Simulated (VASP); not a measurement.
A run of VASP 6.6.1:

The input INCAR:

```
ALGO = Normal
EDIFF = 1E-6
ENCUT = 500
GGA = PE
GGA_COMPAT = F
ISIF = 2
ISMEAR = -1
IVDW = 13
LASPH = T
LCHARG = F
LREAL = F
LWAVE = F
NBANDS = 26
NELM = 120
PREC = Accurate
SIGMA = 0.02
```

KPOINTS

```
k-points
0
Gamma
  4 4 4
```

Contents of POSCAR:

```
AlBi2B
1.0
    4.1739651924      0.0000000000      0.0000000000
    0.0000000000      4.1739651924      0.0000000000
    0.0000000000      0.0000000000      6.0807120756
B Bi Al
1 2 1
Direct
    0.0000000000      0.0000000000      0.0000000000
    0.0000000000      0.5000000000      0.2171158110
    0.5000000000      0.0000000000      0.7828841890
    0.5000000000      0.5000000000      0.5000000000
```

Potentials or basis: VASP PAW PBE potentials, release 64 (B, Bi_d, Al).

Command:

```sh
$ cat potpaw_PBE.64/B/POTCAR potpaw_PBE.64/Bi_d/POTCAR potpaw_PBE.64/Al/POTCAR > POTCAR
$ mpirun -np 1 vasp_std > vasp.out
```

Hardware: 1 thread of Intel(R) Xeon(R) Processor (Emerald Rapids) (shared host).

Estimate the wall time of this run.

It took 42 s on 1 thread of Intel(R) Xeon(R) Processor (Emerald Rapids) (shared host), peak memory 0.21 GiB. Counts: scf iterations 14, k points 18.
